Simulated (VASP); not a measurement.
# TiSi6Mo (Fm-3m) in VASP: a series of runs, part 2 of 2

VASP 6.6.1. The steps go on from the part before.

### 5 Relaxation of cell and atoms, PBE

This run uses another cell than the first one, of 14.72 Å³/atom.

Contents of INCAR:

```
SYSTEM = TiSi6Mo
ALGO = Normal ; EDIFF = 1E-7
EDIFFG = -0.08 ; ENCUT = 500
GGA = PE ; GGA_COMPAT = .False.
IBRION = 2 ; ISIF = 3
ISMEAR = 0 ; LASPH = .True.
LCHARG = .False. ; LREAL = .False.
LWAVE = .False. ; NELM = 120
NELMIN = 4 ; NSW = 36
PREC = Accurate ; SIGMA = 0.2
```

Contents of KPOINTS:

```
k-points
0
Gamma
  4 4 4
  0 0 0
```

Contents of POSCAR:

```
TiSi6Mo
1.0
    0.0000000000      3.8900000000      3.8900000000
    3.8900000000      0.0000000000      3.8900000000
    3.8900000000      3.8900000000      0.0000000000
Ti Si Mo
1 6 1
Direct
    0.0000000000      0.0000000000      0.0000000000
    0.0000000000      0.5000000000      0.5000000000
    0.5000000000      0.0000000000      0.5000000000
    0.0000000000      0.0000000000      0.5000000000
    0.5000000000      0.0000000000      0.0000000000
    0.0000000000      0.5000000000      0.0000000000
    0.5000000000      0.5000000000      0.0000000000
    0.5000000000      0.5000000000      0.5000000000
```

Launch:

```bash
> cat potpaw_PBE.64/Ti_sv/POTCAR potpaw_PBE.64/Si/POTCAR potpaw_PBE.64/Mo_sv/POTCAR > POTCAR
> mpirun -np 1 vasp_std > vasp.out
```

It took 1.7 min on 1 thread of Intel Xeon 8481C, shared host; peak memory 0.26 GiB.

It converged, with:

```yaml
Free_energy: -50.1058 eV
Relaxed_volume: 14.13 Å³/atom
Relaxed_cell: a = 5.427 Å, b = 5.427 Å, c = 5.427 Å, α = 60.00°, β = 60.00°, γ = 60.00°
Space_group_after_relaxing_to_0.1_Å: Fm-3m (No. 225)
Energy_gained_by_relaxing: 9.7 meV/atom
Ionic_steps: 3
Pressure_after_relaxing: 0.0 GPa
Band_gap_on_the_k_mesh: zero (bands 25 and 26 overlap by 0.86 eV)
```

Step by step:
| step | energy change (eV) | largest force (eV/Å) | pressure (GPa) | volume (Å³) |
| --- | --- | --- | --- | --- |
| 1 | 0.0000 | 0.0000 | -5.07 | 117.73 |
| 2 | -0.0414 | 0.0000 | 3.91 | 109.97 |
| 3 | -0.0777 | 0.0000 | -0.01 | 113.01 |

Final structure:
```cif
data_structure
_symmetry_space_group_name_H-M 'P 1'
_symmetry_Int_Tables_number 1
_cell_length_a 5.4268
_cell_length_b 5.4268
_cell_length_c 5.4268
_cell_angle_alpha 60.000
_cell_angle_beta 60.000
_cell_angle_gamma 60.000
_cell_volume 113.01
loop_
_atom_site_label
_atom_site_type_symbol
_atom_site_fract_x
_atom_site_fract_y
_atom_site_fract_z
_atom_site_occupancy
Ti1 Ti 0.00000 0.00000 0.00000 1
Si1 Si 0.00000 0.50000 0.50000 1
Si2 Si 0.50000 0.00000 0.50000 1
Si3 Si 0.00000 0.00000 0.50000 1
Si4 Si 0.50000 0.00000 0.00000 1
Si5 Si 0.00000 0.50000 0.00000 1
Si6 Si 0.50000 0.50000 0.00000 1
Mo1 Mo 0.50000 0.50000 0.50000 1
```

Levels at points of the mesh, in eV from the Fermi level:
| k point | band 22 | band 23 | band 24 | band 25 | band 26 | band 27 | band 28 | band 29 |
| --- | --- | --- | --- | --- | --- | --- | --- | --- |
| (0.00, 0.00, 0.00) | -1.07 | -1.07 | -1.07 | -0.32 | -0.10 | 0.37 | 0.37 | 1.93 |
| (0.50, 0.00, 0.00) | -1.31 | -0.72 | -0.72 | -0.03 | -0.03 | 0.02 | 0.54 | 1.28 |
| (0.50, 0.50, 0.00) | -1.26 | -1.25 | -1.25 | -0.53 | -0.49 | -0.45 | 0.27 | 0.38 |

### 6 Single point, PBE

This run uses another cell than the first one, of 26.81 Å³/atom.

Contents of INCAR:

```
PREC = Accurate
ENCUT = 500
EDIFF = 1E-6
ISMEAR = 0
SIGMA = 0.2
LREAL = False
LASPH = True
NELM = 120
ALGO = Normal
ISIF = 2
LWAVE = False
LCHARG = False
GGA = PE
NBANDS = 35
GGA_COMPAT = False
```

Contents of KPOINTS:

```
regular mesh
0
Gamma
  3 3 3
```

Contents of POSCAR:

```
TiSi6Mo
1.0
    0.0000000000      4.7509138605      4.7509138605
    4.7509138605      0.0000000000      4.7509138605
    4.7509138605      4.7509138605      0.0000000000
Ti Si Mo
1 6 1
Direct
    0.5000000000      0.5000000000      0.5000000000
    0.7497027464      0.2502972536      0.2502972536
    0.2502972536      0.7497027464      0.2502972536
    0.2502972536      0.7497027464      0.7497027464
    0.7497027464      0.2502972536      0.7497027464
    0.2502972536      0.2502972536      0.7497027464
    0.7497027464      0.7497027464      0.2502972536
    0.0000000000      0.0000000000      0.0000000000
```

Potentials or basis: VASP PAW PBE potentials, release 64 (Ti_sv, Si, Mo_sv).

Launch:

```bash
> cat potpaw_PBE.64/Ti_sv/POTCAR potpaw_PBE.64/Si/POTCAR potpaw_PBE.64/Mo_sv/POTCAR > POTCAR
> mpirun -np 1 vasp_std > vasp.out
```

Wall time 47 s (1 thread of Intel Xeon 8481C, shared host); peak memory 0.35 GiB.

Results (log left out):

```
Free energy            : -45.9741 eV
Pressure               : 0.2 GPa
Largest force          : 0.007 eV/Å
Band gap on the k mesh : zero (bands 25 and 26 overlap by 0.22 eV)
```

Forces in eV/Å, atoms in the order of the input:
```
Ti   0.000  0.000  0.000
Si   0.007  0.000  0.000
Si   0.000  0.007  0.000
Si  -0.007  0.000  0.000
Si   0.000 -0.007  0.000
Si   0.000  0.000  0.007
Si   0.000  0.000 -0.007
Mo   0.000  0.000  0.000
```

Levels at points of the mesh, in eV from the Fermi level:
```tsv
k point	band 21	band 22	band 23	band 24	band 25	band 26	band 27	band 28	band 29	band 30
(0.00, 0.00, 0.00)	-1.59	-1.59	-1.59	0.20	0.20	0.20	2.30	2.30	2.30	3.18
```

Caveat: the k points lie up to 0.38 Å⁻¹ apart.

### 7 Single point, PBE

Contents of INCAR:

```
ALGO     = Normal         # electronic algorithm
EDIFF    = 1E-6           # SCF threshold, eV
ENCUT    = 500            # plane-wave cutoff, eV
GGA      = PE             # functional
GGA_COMPAT= F            
ISIF     = 2              # what is computed and relaxed
ISMEAR   = 0              # smearing method
LASPH    = T              # aspherical terms in the spheres
LCHARG   = F              # write CHGCAR
LREAL    = F              # projectors in reciprocal space
LWAVE    = F              # write WAVECAR
NBANDS   = 35             # bands
NELM     = 120            # most SCF steps
PREC     = Accurate       # precision mode
SIGMA    = 0.2            # smearing width, eV
```

Contents of KPOINTS:

```
k-points
0
Gamma
  4 4 4
```

Contents of POSCAR:

```
TiSi6Mo
1.0
    0.0000000000      3.8381798169      3.8381798169
    3.8381798169      0.0000000000      3.8381798169
    3.8381798169      3.8381798169      0.0000000000
Ti Si Mo
1 6 1
Direct
    0.0000000000      0.0000000000      0.0000000000
    0.0000000000      0.5000000000      0.5000000000
    0.5000000000      0.0000000000      0.5000000000
    0.0000000000      0.0000000000      0.5000000000
    0.5000000000      0.0000000000      0.0000000000
    0.0000000000      0.5000000000      0.0000000000
    0.5000000000      0.5000000000      0.0000000000
    0.5000000000      0.5000000000      0.5000000000
```

Potentials or basis: VASP PAW PBE potentials, release 64 (Ti_sv, Si, Mo_sv).

Launch:

```bash
> cat potpaw_PBE.64/Ti_sv/POTCAR potpaw_PBE.64/Si/POTCAR potpaw_PBE.64/Mo_sv/POTCAR > POTCAR
> mpirun -np 1 vasp_std > vasp.out
```

OUTCAR:

```text
EDIFF = 1E-6
   ENCUT = 500
   GGA = PE
   ISIF = 2
   ISMEAR = 0
   LASPH = T
   LREAL = F
   NELM = 120
   PREC = Accurate

 ion  position               nearest neighbor table
   1  0.000  0.000  0.000-   4 2.71   5 2.71   6 2.71   2 2.71   3 2.71   4 2.71   2 2.71   6 2.71
                             7 2.71   3 2.71   5 2.71   7 2.71
   2  0.000  0.500  0.500-   4 2.71   6 2.71   8 2.71   1 2.71   6 2.71   7 2.71   1 2.71   3 2.71
                             4 2.71   3 2.71   7 2.71   8 2.71
   3  0.500  0.000  0.500-   4 2.71   5 2.71   8 2.71   1 2.71   5 2.71   7 2.71   2 2.71   7 2.71
                             8 2.71   1 2.71   2 2.71   4 2.71
   4  0.000  0.000  0.500-   1 2.71   2 2.71   3 2.71   1 2.71   5 2.71   6 2.71   2 2.71   6 2.71
                             8 2.71   3 2.71   5 2.71   8 2.71
   5  0.500  0.000  0.000-   1 2.71   3 2.71   7 2.71   3 2.71   4 2.71   8 2.71   6 2.71   7 2.71
                             8 2.71   1 2.71   4 2.71   6 2.71
   6  0.000  0.500  0.000-   1 2.71   2 2.71   7 2.71   2 2.71   4 2.71   8 2.71   1 2.71   4 2.71
                             5 2.71   5 2.71   7 2.71   8 2.71
   7  0.500  0.500  0.000-   5 2.71   6 2.71   8 2.71   2 2.71   3 2.71   8 2.71   1 2.71   3 2.71
                             5 2.71   1 2.71   2 2.71   6 2.71
   8  0.500  0.500  0.500-   2 2.71   3 2.71   7 2.71   5 2.71   6 2.71   7 2.71   3 2.71   4 2.71
                             5 2.71   2 2.71   4 2.71   6 2.71
[... 487 lines left out ...]
     34      14.6482      0.00000
     35      14.6482      0.00000

------------------------ aborting loop because EDIFF is reached ----------------------------------------

  FORCE on cell =-STRESS in cart. coord.  units (eV):
  Direction    XX          YY          ZZ          XY          YZ          ZX
  --------------------------------------------------------------------------------------
  -------------------------------------------------------------------------------------
  Total       -0.0622247     -0.0622247     -0.0622247     -0.0000000      0.0000000     -0.0000000
  in kB       -0.8815915     -0.8815915     -0.8815915     -0.0000000      0.0000000     -0.0000000
  external PRESSURE =      -0.8815915 kB  Pullay stress =       0.0000000 kB

 VOLUME and BASIS-vectors are now :
 -----------------------------------------------------------------------------
  energy-cutoff  :      500.00
  volume of cell :      113.09
      direct lattice vectors                 reciprocal lattice vectors
     0.000000000  3.838179817  3.838179817    -0.130270082  0.130270082  0.130270082
     3.838179817  0.000000000  3.838179817     0.130270082 -0.130270082  0.130270082
     3.838179817  3.838179817  0.000000000     0.130270082  0.130270082 -0.130270082

 POSITION                                       TOTAL-FORCE (eV/Angst)
 -----------------------------------------------------------------------------------
      0.00000      0.00000      0.00000        -0.000000     -0.000000      0.000000
      3.83818      1.91909      1.91909        -0.000000      0.000000      0.000000
      1.91909      3.83818      1.91909        -0.000000     -0.000000      0.000000
      1.91909      1.91909      0.00000        -0.000000     -0.000000      0.000000
      0.00000      1.91909      1.91909        -0.000000     -0.000000      0.000000
      1.91909      0.00000      1.91909        -0.000000     -0.000000      0.000000
      1.91909      1.91909      3.83818        -0.000000     -0.000000      0.000000
      3.83818      3.83818      3.83818         0.000000      0.000000     -0.000000
 -----------------------------------------------------------------------------------
    total drift:                                0.000000     -0.000000      0.000000

  FREE ENERGIE OF THE ION-ELECTRON SYSTEM (eV)
  ---------------------------------------------------
  free  energy   TOTEN  =       -50.1047852608 eV

  energy  without entropy=      -49.9414609125  energy(sigma->0) =      -50.02312309
```

Wall time 70 s (1 thread of Intel Xeon 8481C, shared host); peak memory 0.25 GiB.

What came out:

* Free energy: -50.1048 eV
* Pressure: -0.1 GPa
* Band gap on the k mesh: zero (bands 25 and 26 overlap by 0.86 eV)

### 8 Overview

```csv
task,cell,k mesh,gap on the mesh (eV),pressure (GPa),relaxed volume (Å³/atom)
single point,"a = 5.430 Å, angles 60.0°, 8 atoms, atomic positions A",4 × 4 × 4,none,-0.2,-
relaxation of cell and atoms,"relaxed from a = 5.529 Å, angles 60.0°, 8 atoms, atomic positions A",4 × 4 × 4,none,0.0,14.13
relaxation of cell and atoms,"relaxed from a = 5.559 Å, angles 60.0°, 8 atoms, atomic positions A",4 × 4 × 4,none,0.0,14.13
relaxation of cell and atoms,"relaxed from a = 5.501 Å, angles 60.0°, 8 atoms, atomic positions A",4 × 4 × 4,none,0.0,14.13
single point,"a = 6.719 Å, angles 60.0°, 8 atoms, atomic positions B",3 × 3 × 3,none,0.2,-
single point,"a = 5.428 Å, angles 60.0°, 8 atoms, atomic positions A",4 × 4 × 4,none,-0.1,-
```

Alike in all rows: level PBE; potentials or basis VASP PAW PBE potentials, release 64 (Ti_sv, Si, Mo_sv); no spin polarisation; cutoff (eV) 500; smearing gaussian 0.2 eV.

Caveats: some runs use coarse meshes.

Absolute energies hang on the potentials; compare differences alone.
